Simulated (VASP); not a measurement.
Here is a VASP 6.6.1 calculation.

The input INCAR:

```
PREC = Accurate
ENCUT = 520
EDIFF = 1E-7
ISMEAR = -1
SIGMA = 0.15
LREAL = F
LASPH = T
NELM = 60
ALGO = Normal
ISIF = 2
LWAVE = F
LCHARG = F
GGA = CA
NBANDS = 13
```

KPOINTS

```
regular mesh
0
Gamma
  4 4 4
```

POSCAR

```
SrMg
1.0
    0.0000000000      3.4995140000      3.4995140000
    3.4995140000      0.0000000000      3.4995140000
    3.4995140000      3.4995140000      0.0000000000
Sr Mg
1 1
Direct
    0.5100000000      0.5000000000      0.5000000000
    0.0000000000      0.0000000000      0.0000000000
```

Potentials or basis: VASP PAW LDA potentials, release 64 (Sr_sv, Mg).

Run with:

```bash
$ cat potpaw_LDA.64/Sr_sv/POTCAR potpaw_LDA.64/Mg/POTCAR > POTCAR
$ mpirun -np 1 vasp_std > vasp.out
```

Problem. Estimate the band gap on the k mesh.

Solution. Zero (band 6 reaches 2.99 eV, above the bottom of band 7 at 0.85 eV).

Problem. Estimate the pressure.

Solution. -1.2 GPa.

Problem. What does it give for the largest force?

Solution. 0.085 eV/Å.

Forces in eV/Å, atoms in the order of the input:
```
Sr   0.000 -0.060 -0.060
Mg   0.000  0.060  0.060
```

Caveat: the k points lie up to 0.39 Å⁻¹ apart.

Cost: the LDA single point behind this (2 atoms in its input) needed 12 s of wall time on one MPI rank of AMD EPYC 9R45 (Zen 5). The host was shared, so the time is rough.
